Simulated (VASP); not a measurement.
Write the native input for VASP 6.6.1 that does the following.

| Item | Value |
| --- | --- |
| Task | single point |
| Functional | PBE |
| Potentials or basis | VASP PAW PBE potentials, release 64 (Ti_sv, W_sv, N) |
| Cutoff | 600 eV |
| k mesh | 12 × 12 × 14 |
| Occupations | gaussian, width 0.1 eV |
| Spin | no spin polarisation |
| Dipole correction | no |
| Further INCAR settings | ALGO = Normal; EDIFF = 1e-06; NBANDS = 36 |

The structure of Ti2WN3 lies in POSCAR:

```
Ti2WN3
1.0
    4.9809888014      0.0000000000      0.0000000000
   -2.4904944007      4.3136628380      0.0000000000
    0.0000000000      0.0000000000      2.7674297472
Ti W N
2 1 3
Direct
    0.6666666667      0.3333333333      0.5000000000
    0.3333333333      0.6666666667      0.5000000000
    0.0000000000      0.0000000000      0.5000000000
    0.6719275499      0.0000000000      0.0000000000
    0.3280724501      0.3280724501      0.0000000000
    0.0000000000      0.6719275499      0.0000000000
```

One way to write it, as run:

INCAR

```
PREC = Accurate
ENCUT = 600
EDIFF = 1E-6
ISMEAR = 0
SIGMA = 0.1
LREAL = F
LASPH = T
NELM = 120
ALGO = Normal
ISIF = 2
LWAVE = F
LCHARG = F
GGA = PE
NBANDS = 36
GGA_COMPAT = F
```

KPOINTS

```
Automatic mesh
0
Gamma
  12 12 14
```

Potentials or basis: VASP PAW PBE potentials, release 64 (Ti_sv, W_sv, N).

The run is started by

```console
$ cat potpaw_PBE.64/Ti_sv/POTCAR potpaw_PBE.64/W_sv/POTCAR potpaw_PBE.64/N/POTCAR > POTCAR
$ mpirun -np 1 vasp_std > vasp.out
```

Results of the run:

```yaml
Pressure: 0.7 GPa
Largest_force: 0.038 eV/Å
Band_gap_on_the_k_mesh: zero (an odd number of electrons rules out a gap without spin polarisation)
```

Caveat: spin-orbit coupling is left out, which moves the levels of the heavy elements; an odd number of electrons without spin polarisation forces a metal; a magnetic or distorted state may lie lower.

Run time: 8 min on 1 thread of Oxide Virtual Turin-like Processor (shared host), peak memory 0.42 GiB.
